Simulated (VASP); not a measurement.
A run of VASP 6.6.1 is set up as follows.

The input INCAR:

```
PREC = Accurate
ENCUT = 500
EDIFF = 1E-6
ISMEAR = 0
SIGMA = 0.02
LREAL = F
LASPH = T
NELM = 120
ALGO = Normal
ISIF = 2
LWAVE = F
LCHARG = F
GGA = PE
NBANDS = 16
GGA_COMPAT = F
```

File KPOINTS:

```
Automatic mesh
0
Gamma
  8 8 8
```

File POSCAR:

```
CdS
1.0
    0.0000000000      2.9634773978      2.9634773978
    2.9634773978      0.0000000000      2.9634773978
    2.9634773978      2.9634773978      0.0000000000
Cd S
1 1
Direct
    0.0000000000      0.0000000000      0.0000000000
    0.2500000000      0.2500000000      0.2500000000
```

Potentials or basis: VASP PAW PBE potentials, release 64 (Cd, S).

The run is started by

```console
$ cat potpaw_PBE.64/Cd/POTCAR potpaw_PBE.64/S/POTCAR > POTCAR
$ mpirun -np 1 vasp_std > vasp.out
```

Question: Estimate the pressure.

Answer: 0.3 GPa.

Question: Predict the band gap on the k mesh.

Answer: 1.04 eV.

The PBE single point behind this (2 atoms in its input) needed 17 s of wall time on one MPI rank of Intel Xeon (Emerald Rapids). The host was shared with other jobs, which can slow a run.
